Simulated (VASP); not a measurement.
Input of a VASP 6.6.1 run:

INCAR

```
  ALGO = Normal
  EDIFF = 1E-6
  EDIFFG = -0.005
  ENCUT = 600
  GGA = PS
  IBRION = 2
  ISIF = 3
  ISMEAR = -1
  LASPH = T
  LCHARG = F
  LREAL = F
  LWAVE = F
  NELM = 80
  NSW = 32
  PREC = Accurate
  PSTRESS = 980.0
  SIGMA = 0.1
```

File KPOINTS:

```
k-points
0
Gamma
  15 15 8
```

File POSCAR:

```
Sn
1.0
    2.8131803082      0.0000000000      0.0000000000
   -1.4065901541      2.4362856123      0.0000000000
    0.0000000000      0.0000000000      4.5758813609
Sn
2
Direct
    0.3333333333      0.6666666667      0.2500000000
    0.6666666667      0.3333333333      0.7500000000
```

Potentials or basis: VASP PAW PBE potentials, release 64 (Sn_d).

Run with:

```bash
$ cat potpaw_PBE.64/Sn_d/POTCAR > POTCAR
$ mpirun -np 1 vasp_std > vasp.out
```

**Question.** Predict the relaxed volume.

**Answer.** 15.69 Å³/atom.

**Question.** Predict the relaxed cell.

**Answer.** a = 2.814 Å, b = 2.814 Å, c = 4.576 Å, α = 90.00°, β = 90.00°, γ = 120.00°.

Step by step:
| step | energy change (eV) | largest force (eV/Å) | pressure (GPa) | volume (Å³) |
| --- | --- | --- | --- | --- |
| 1 | 0.0000 | 0.0000 | 98.14 | 31.36 |
| 2 | -0.0371 | 0.0000 | 97.32 | 31.42 |
| 3 | -0.0067 | 0.0000 | 98.09 | 31.37 |
| 4 | -0.0102 | 0.0000 | 97.93 | 31.38 |
| 5 | -0.0086 | 0.0000 | 98.01 | 31.38 |

Caveat: the cell is relaxed towards a set pressure, so the run minimises the enthalpy, not the energy; the PAW data sets were made with another functional, which shifts forces and pressure a little.

Timing: the PBEsol cell relaxation behind this (2 atoms in its input) needed 3.7 min of wall time on one MPI rank of virtual AMD Turin. The host was shared with other jobs.
